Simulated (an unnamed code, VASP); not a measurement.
# Two plane-wave programs on PtSe

INCAR

```
SYSTEM = PtSe
PREC = Accurate ; ENCUT = 600
EDIFF = 1E-6 ; ISMEAR = -1
SIGMA = 0.05 ; LREAL = .False.
LASPH = .True. ; NELM = 150
ALGO = Normal ; ISIF = 3
LWAVE = .False. ; LCHARG = .False.
LMAXMIX = 4 ; LDAU = .True.
LDAUTYPE = 2 ; LDAUL = 2 -1
LDAUU = 5 0 ; LDAUJ = 0 0
LDAUPRINT = 1 ; GGA = PE
IBRION = 2 ; NSW = 60
EDIFFG = -0.01
```

KPOINTS

```
regular mesh
0
Gamma
  8 8 8
  0 0 0
```

Contents of POSCAR:

```
PtSe
1.0
    0.0000000000      2.7984111300      2.7984111300
    2.7984111300      0.0000000000      2.7984111300
    2.7984111300      2.7984111300      0.0000000000
Pt Se
1 1
Direct
    0.5000000000      0.5000000000      0.5000000000
    0.0000000000      0.0000000000      0.0000000000
```

input.yaml

```yaml
crystal:
  lattice:
    - [0.0, 2.79841113, 2.79841113]
    - [2.79841113, 0.0, 2.79841113]
    - [2.79841113, 2.79841113, 0.0]
  atoms:
    - { symbol: Pt, position: [0.5, 0.5, 0.5] }
    - { symbol: Se, position: [0.0, 0.0, 0.0] }
hamiltonian:
  xc: pbe
  pseudopotentials: { kind: paw }
  hubbard: { sites: [{ species: Pt, l: d, u_eff: 5.0 }] }
kpoints:
  mp_grid: { grid: [8, 8, 8] }
scf:
  occupations: { method: fermi_dirac, width: 0.05 }
output:
  forces: true
  stress: true
  eigenvalues: true
  write_density: true
  write_potential: true
  elf: true
  volumetric_format: npy
relax:
  f_tol: 0.01
  max_steps: 40
  cell: { stress_tol: 0.05 }
```

Alike in both runs: task relaxation of cell and atoms; functional PBE; k mesh 8 × 8 × 8; occupations fermi-dirac, width 0.05 eV; no spin polarisation; Hubbard terms Pt d U = 5.0 eV.

|  | VASP | unnamed code |
| --- | --- | --- |
| version | VASP 6.6.1 | unnamed code |
| potentials or method | VASP PAW PBE potentials, release 64 (Pt, Se) | unnamed-code PAW |
| plane-wave cutoff (eV) | 600 | 420 |
| valence electrons in the cell | 16 | 34 |

```csv
,VASP,unnamed code,unnamed code less VASP
"gap on the k mesh at the Fermi level, each at its own relaxed structure (eV)",none,none,-
relaxed volume (Å³/atom),17.88,18.58,+0.705
relaxed cell length with the largest relative difference (Å),3.698,3.746,+0.0480
```

The programs project onto different local orbitals, so the same U acts differently, and such runs can settle in different states. A gap of «none» marks a metal or a gap that the smearing closes. VASP's potentials hold 16 valence electrons a cell and the unnamed code's 34, so a difference there can come from the potentials and not from the codes.

Neither program's run includes spin-orbit coupling. Noted on VASP's run: the volume moved by over 15 %. Noted on the unnamed code's run: the volume moved by over 15 %; the plane-wave basis is chosen anew once the cell has moved, so the energies of steps on either side of that aren't comparable.

How long it took:

- unnamed code: 4.8 s of wall time on 2 threads of an Intel Xeon Platinum 8488C (Sapphire Rapids), started by `dft run input.yaml --threads 2 --pin off --max-ram 5632MiB --backend cpu --events-out ev --progress --plain --runs-dir out`.

Each run was timed once on a shared host, so it is rough. The unnamed code's time covers its whole relaxation, of 5 steps. The unnamed code was a development build.
